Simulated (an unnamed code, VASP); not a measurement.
**One calculation of TeWSe, two programs**

```
CELL_PARAMETERS angstrom
3.40954 0.00000 0.00000
-1.70477 2.95274 0.00000
0.00000 0.00000 25.30000
ATOMIC_POSITIONS crystal
Se 0.33333 0.66667 0.56297
W 0.00000 0.00000 0.62641
Te 0.33333 0.66667 0.69962
```

Alike in both runs: task single point; functional PBEsol; dispersion D4; k mesh 12 × 12 × 1; occupations gaussian, width 0.04 eV; no spin polarisation.

|  | VASP | unnamed code |
| --- | --- | --- |
| version | VASP 6.6.1 | unnamed code |
| potentials or method | VASP PAW PBE potentials, release 64 (Se, W_sv, Te), cutoff 400 eV | scalar-relativistic, plane waves, PAW |
| valence electrons in the cell | 26 | 46 |

|  | VASP | unnamed code | unnamed code less VASP |
| --- | --- | --- | --- |
| gap on the k mesh at the Fermi level (eV) | 1.38 | 1.39 | +0.005 |
| least direct gap on the mesh (eV) | 1.38 | 1.39 | +0.005 |
| rms of the force components (eV/Å) | 0.026 | 0.005 | -0.0207 |

VASP's potentials were made for PBE, not for PBEsol, and the unnamed code warns of the same on its side. Atom by atom the forces differ by 0.021 eV/Å (rms over components). VASP's potentials hold 26 valence electrons a cell and the unnamed code's 46, so a difference there can come from the potentials and not from the codes. The unnamed code's warnings: xc potential rough in thin density.

Neither program's run includes spin-orbit coupling.

Time and hardware:

- unnamed code: 8 s of wall time on 2 threads of an Intel Xeon Platinum 8375C (Ice Lake), started by `dft run input.yaml --threads 2 --pin off --max-ram 5120MiB --backend cpu --events-out ev --progress --plain --runs-dir out`.

Each run was timed once on a host shared with other jobs, which can slow it. A run may also have computed things that aren't shown. The unnamed code was a development build.
